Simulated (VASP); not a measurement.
# GaSb (scan) (Imm2) in VASP: a series of runs

The runs below take GaSb (scan) through single point, relaxation of the atoms, with r2SCAN.

All numbers are computed with VASP 6.6.1; they aren't measurements. Logs are shortened: lines on timing, memory, paths and dates and some standing lists are left out, and cuts for length are marked.

## 1. The cell of the first run

It takes space group Imm2 (No. 44, orthorhombic). Conventional cell: a = 4.293 Å, b = 4.360 Å, c = 6.071 Å, α = 90.00°, β = 90.00°, γ = 90.00°. Within 3.5 Å of Ga (site symmetry mm2) lie 4 Sb at 2.64 to 2.65 Å. Within 3.5 Å of Sb (site symmetry mm2) lie 4 Ga at 2.64 to 2.65 Å.

## 2. Single point, r2SCAN

Contents of POSCAR:

```
GaSb
1.0
    0.0237020988      3.0590711037      3.0353690050
    3.0590711037      0.0237020988      3.0353690050
    3.0827732025      3.0827732025      0.0000000000
Ga Sb
1 1
Direct
    0.0011158377      0.0011158377     -0.0011158377
    0.2488841623      0.2488841623      0.2511158377
```

Contents of INCAR.step1:

```
SYSTEM = GaSb
PREC = Accurate ; ENCUT = 520
ISMEAR = 0 ; SIGMA = 0.01
LREAL = .FALSE. ; LASPH = .TRUE.
NELM = 100 ; NBANDS = 16
GGA = PE ; ALGO = Normal
EDIFF = 1E-4 ; LWAVE = .TRUE.
LCHARG = .FALSE.
```

Contents of INCAR.step2:

```
SYSTEM = GaSb
PREC = Accurate ; ENCUT = 520
EDIFF = 1E-6 ; ISMEAR = 0
SIGMA = 0.01 ; LREAL = .FALSE.
LASPH = .TRUE. ; NELM = 100
ALGO = Normal ; ISIF = 2
LWAVE = .FALSE. ; LCHARG = .FALSE.
METAGGA = R2SCAN ; LMIXTAU = .TRUE.
NBANDS = 16 ; ISTART = 1
```

Contents of KPOINTS:

```
regular mesh
0
G
  8 8 8
  0 0 0
```

Potentials or basis: VASP PAW PBE potentials, release 64 (Ga_d, Sb).

Command:

```console
cat potpaw_PBE.64/Ga_d/POTCAR potpaw_PBE.64/Sb/POTCAR > POTCAR
cp INCAR.step1 INCAR
mpirun -np 1 vasp_std > vasp.out
cp INCAR.step2 INCAR
mpirun -np 1 vasp_std > vasp.out
```

OUTCAR:

```text
SYSTEM = GaSb
   PREC = Accurate
   ENCUT = 520
   EDIFF = 1E-6
   ISMEAR = 0
   LREAL = .FALSE.
   LASPH = .TRUE.
   NELM = 100
   ISIF = 2
   METAGGA = R2SCAN
   ISTART = 1

 ion  position               nearest neighbor table
   1  0.001  0.001  0.999-   2 2.64   2 2.64   2 2.65   2 2.65
   2  0.249  0.249  0.251-   1 2.64   1 2.64   1 2.65   1 2.65

  LATTYP: Found a body centered orthorhombic cell.
 ALAT       =     4.2926600135
 B/A-ratio  =     1.0156172767
 C/A-ratio  =     1.4142135624

  Lattice vectors:

 A1 = (   3.0590711037,   0.0237020988,  -3.0353690050)
 A2 = (  -3.0590711037,  -0.0237020988,  -3.0353690050)
 A3 = (   0.0237020988,   3.0590711037,   3.0353690050)

Analysis of symmetry for initial positions (statically):
=====================================================================
 Subroutine PRICEL returns:
 Original cell was already a primitive cell.

 Routine SETGRP: Setting up the symmetry group for a
 body centered orthorhombic supercell.

 Subroutine GETGRP returns: Found  4 space group operations
 (whereof  4 operations were pure point group operations)
 out of a pool of  8 trial point group operations.

The static configuration has the point symmetry C_2v.

Analysis of symmetry for dynamics (positions and initial velocities):
=====================================================================
 Subroutine PRICEL returns:
 Original cell was already a primitive cell.

 Routine SETGRP: Setting up the symmetry group for a
 body centered orthorhombic supercell.

 Subroutine GETGRP returns: Found  4 space group operations
 (whereof  4 operations were pure point group operations)
 out of a pool of  8 trial point group operations.

The dynamic configuration has the point symmetry C_2v.

 Subroutine INISYM returns: Found  4 space group operations
 (whereof  4 operations are pure point group operations),
 and found     1 'primitive' translations

----------------------------------------------------------------------------------------

                                     Primitive cell

  volume of cell :      56.8060

  direct lattice vectors                    reciprocal lattice vectors
     0.023702099  3.059071104  3.035369005    -0.164724618  0.164724618  0.164724618
     3.059071104  0.023702099  3.035369005     0.164724618 -0.164724618  0.164724618
     3.082773202  3.082773202  0.000000000     0.162191627  0.162191627 -0.164724618

  length of vectors
     4.309517700  4.309517700  4.359699673     0.285311408  0.285311408  0.282394135

  position of ions in fractional coordinates (direct lattice)
     0.001115838  0.001115838  0.998884162
     0.248884162  0.248884162  0.251115838

  ion indices of the primitive-cell ions
   primitive index   ion index
                 1           1
                 2           2

----------------------------------------------------------------------------------------

 KPOINTS: regular mesh

Automatic generation of k-mesh.
 Grid dimensions read from file:
 generate k-points for:    8    8    8

 Generating k-lattice:

  Cartesian coordinates                     Fractional coordinates (reciprocal lattice)
    -0.020590577  0.020590577  0.020590577     0.125000000  0.000000000  0.000000000
     0.020590577 -0.020590577  0.020590577     0.000000000  0.125000000  0.000000000
     0.020273953  0.020273953 -0.020590577     0.000000000  0.000000000  0.125000000

  Length of vectors
     0.035663926  0.035663926  0.035299267

  Shift w.r.t. Gamma in fractional coordinates (k-lattice)
     0.000000000  0.000000000  0.000000000

 Subroutine IBZKPT returns following result:
 ===========================================

 Found     95 irreducible k-points:

 Following reciprocal coordinates:
            Coordinates               Weight
  0.000000  0.000000  0.000000      1.000000
  0.125000  0.000000  0.000000      4.000000
  0.250000  0.000000  0.000000      4.000000
  0.375000  0.000000  0.000000      4.000000
  0.500000  0.000000  0.000000      2.000000
  0.125000  0.125000  0.000000      2.000000
[... 16 lines left out ...]
  0.125000 -0.000000  0.125000      4.000000
  0.250000  0.000000  0.125000      8.000000
 [... further k-points ...]
   k-points           NKPTS =     95   k-points in BZ     NKDIM =     95   number of bands    NBANDS=     16
   number of dos      NEDOS =    301   number of ions     NIONS =      2
   total plane-waves  NPLWV =  32768
   dimension x,y,z NGX =    32 NGY =   32 NGZ =   32
   dimension x,y,z NGXF=    64 NGYF=   64 NGZF=   64
   ions per type =               1   1
   NGX,Y,Z   is equivalent  to a cutoff of  12.34, 12.34, 12.20 a.u.
   NGXF,Y,Z  is equivalent  to a cutoff of  24.69, 24.69, 24.40 a.u.
 SYSTEM =  GaSb
   PREC   = accura    normal or accurate (medium, high low for compatibility)
   ISTART =      1    job   : 0-new  1-cont  2-samecut
   ICHARG =      0    charge: 1-file 2-atom 10-const
   ISPIN  =      1    spin polarized calculation?
   LNONCOLLINEAR =      F non collinear calculations
   LSORBIT =      F    spin-orbit coupling
   LASPH  =      T    aspherical Exc in radial PAW
   ENCUT  =  520.0 eV  38.22 Ry    6.18 a.u.   8.01  8.01  8.11*2*pi/ulx,y,z
   NELM   =    100;   NELMIN=  2; NELMDL=  0     # of ELM steps
   EDIFF  = 0.1E-05   stopping-criterion for ELM
   LREAL  =      F    real-space projection
   EDIFFG = 0.1E-04   stopping-criterion for IOM
   NSW    =      0    number of steps for IOM
   IBRION =     -1    ionic relax: 0-MD 1-quasi-New 2-CG
   NFREE  =      0    steps in history (QN), initial steepest desc. (CG)
   ISIF   =      2    stress and relaxation
   ISYM   =      2    0-nonsym 1-usesym 2-fastsym
   POTIM  = 0.5000    time-step for ionic-motion
   TEBEG  =    0.0;   TEEND  =   0.0 temperature during run
   PSTRESS=    0.0 pullay stress
   NELECT =      18.0000    total number of electrons
   NUPDOWN=      -1.0000    fix difference up-down
   EMIN   =  10.00;   EMAX   =-10.00  energy-range for DOS
   EFERMI =   0.00;   METHOD = LEGACY
   ISMEAR =     0;   SIGMA  =   0.01  broadening in eV -4-tet -1-fermi 0-gaus
   EFERMI_NEDOS =   21; number of points for ismear=-14 and -15
   IALGO  =     38    algorithm
   IMIX   =      4    mixing-type and parameters
     AMIX     =   0.40;   BMIX     =  1.00
     AMIX_MAG =   1.60;   BMIX_MAG =  1.00
  volume/ion in A,a.u.               =      28.40       191.67
  Fermi-wavevector in a.u.,A,eV,Ry     =   1.116094  2.109112 16.948315  1.245666
  Thomas-Fermi vector in A             =   2.252705
   LORBIT       =      0    0 simple, 1 ext, 2 COOP (PROOUT), +10 PAW based schemes
   METAGGA = R2SCAN    functional components
   LHFCALC =     F    Hartree Fock is set to
   AEXX    =    0.0000 exact exchange contribution
   IVDW    =     0    specifies the selected vdW correction
   LEPSILON=     F    determine dielectric tensor
   LRPA    =     F    only Hartree local field effects (RPA)
 non-spin polarized calculation
 Gauss-broadening in eV      SIGMA  =   0.01
  energy-cutoff  :      520.00
  volume of cell :       56.81
 maximum number of plane-waves:      1552
   NGX = 17   NGY = 17   NGZ = 17

 number of electron      17.9999989 magnetization

 Free energy of the ion-electron system (eV)
  ---------------------------------------------------
  ext. energy  EPLUGINS =         0.00000000
  ---------------------------------------------------
  free energy    TOTEN  =       -37.59583844 eV

  energy without entropy =      -37.59583844  energy(sigma->0) =      -37.59583844

 E-fermi :   4.8880     XC(G=0):  -9.7574

 val. band max:        4.8143027762   @ k =   0.0000   0.0000   0.0000
 cond. band min:       5.2712728515   @ k =   0.0000   0.0000   0.0000
 fundamental gap:      0.4569700753
 Fermi energy:         4.8880299046

 k-point     1 :       0.0000    0.0000    0.0000
  band No.  band energies     occupation
      1     -10.7471      2.00000
      2     -10.7470      2.00000
      3     -10.7460      2.00000
      4     -10.6890      2.00000
      5     -10.6880      2.00000
      6      -7.2215      2.00000
[... 8 lines left out ...]
     15      13.7362      0.00000
     16      13.8627      0.00000

 k-point     2 :       0.1250    0.0000    0.0000
  band No.  band energies     occupation
      1     -10.7516      2.00000
      2     -10.7450      2.00000
      3     -10.7443      2.00000
      4     -10.6892      2.00000
      5     -10.6882      2.00000
      6      -7.0486      2.00000
[... 8 lines left out ...]
     15      12.9276      0.00000
     16      13.0641      0.00000

 k-point     3 :       0.2500    0.0000    0.0000
  band No.  band energies     occupation
      1     -10.7631      2.00000
      2     -10.7403      2.00000
      3     -10.7397      2.00000
      4     -10.6893      2.00000
      5     -10.6884      2.00000
      6      -6.5551      2.00000
[... 8 lines left out ...]
     15      12.7108      0.00000
     16      12.8583      0.00000

 k-point     4 :       0.3750    0.0000    0.0000
  band No.  band energies     occupation
      1     -10.7743      2.00000
      2     -10.7361      2.00000
      3     -10.7358      2.00000
      4     -10.6888      2.00000
      5     -10.6881      2.00000
      6      -5.8658      2.00000
[... 8 lines left out ...]
     15      13.7570      0.00000
     16      13.9055      0.00000
[... 324 lines left out ...]
 k-point    22 :       0.0000    0.0000    0.1250
  band No.  band energies     occupation
      1     -10.7513      2.00000
      2     -10.7450      2.00000
      3     -10.7443      2.00000
      4     -10.6893      2.00000
      5     -10.6881      2.00000
      6      -7.0532      2.00000
[... 8 lines left out ...]
     15      13.0140      0.00000
     16      13.0529      0.00000

 k-point    23 :       0.1250   -0.0000    0.1250
  band No.  band energies     occupation
      1     -10.7553      2.00000
      2     -10.7431      2.00000
      3     -10.7422      2.00000
      4     -10.6898      2.00000
      5     -10.6880      2.00000
      6      -6.9942      2.00000
[... 8 lines left out ...]
     15      12.2271      0.00000
     16      14.0396      0.00000

 k-point    24 :       0.2500    0.0000    0.1250
  band No.  band energies     occupation
      1     -10.7649      2.00000
      2     -10.7389      2.00000
      3     -10.7378      2.00000
      4     -10.6911      2.00000
      5     -10.6875      2.00000
      6      -6.6034      2.00000
[... 8 lines left out ...]
     15      13.3986      0.00000
     16      13.8269      0.00000

 [... further k-points ...]
[... 5 lines left out ...]
  --------------------------------------------------------------------------------------
  -------------------------------------------------------------------------------------
  Total        0.2769612      0.2769612      0.4048787     -0.2442765      0.0000000      0.0000000
  in kB        7.8115091      7.8115091     11.4193387     -6.8896577      0.0000000      0.0000000
  external PRESSURE =       9.0141190 kB  Pullay stress =       0.0000000 kB

 VOLUME and BASIS-vectors are now :
 -----------------------------------------------------------------------------
  energy-cutoff  :      520.00
  volume of cell :       56.81
      direct lattice vectors                 reciprocal lattice vectors
     0.023702099  3.059071104  3.035369005    -0.164724618  0.164724618  0.164724618
     3.059071104  0.023702099  3.035369005     0.164724618 -0.164724618  0.164724618
     3.082773202  3.082773202  0.000000000     0.162191627  0.162191627 -0.164724618

 POSITION                                       TOTAL-FORCE (eV/Angst)
 -----------------------------------------------------------------------------------
      3.08277      3.08277      0.00677        -0.000000     -0.000000     -0.002642
      1.54139      1.54139      1.51091         0.000000      0.000000      0.002642
 -----------------------------------------------------------------------------------
    total drift:                               -0.000015     -0.000015     -0.002580

  FREE ENERGIE OF THE ION-ELECTRON SYSTEM (eV)
  ---------------------------------------------------
  free  energy   TOTEN  =       -37.5958384449 eV

  energy  without entropy=      -37.5958384449  energy(sigma->0) =      -37.59583844
```

It took 2.2 min on 1 thread of Intel Xeon Platinum 8375C at 2.90GHz (Ice Lake), shared host; peak memory 0.24 GiB.

What came out:

```
Free energy            : -37.5958 eV
Pressure               : 0.9 GPa
Band gap on the k mesh : 0.46 eV, direct
```

Forces in eV/Å, atoms in the order of the input:
```
Ga   0.000  0.000 -0.003
Sb   0.000  0.000  0.003
```

Caveat: the PAW data sets were made with another functional, which shifts forces and pressure a little; spin-orbit coupling is left out, which moves the levels of the heavy elements. A k mesh can miss the band edges.

[end of part 1 of 2]
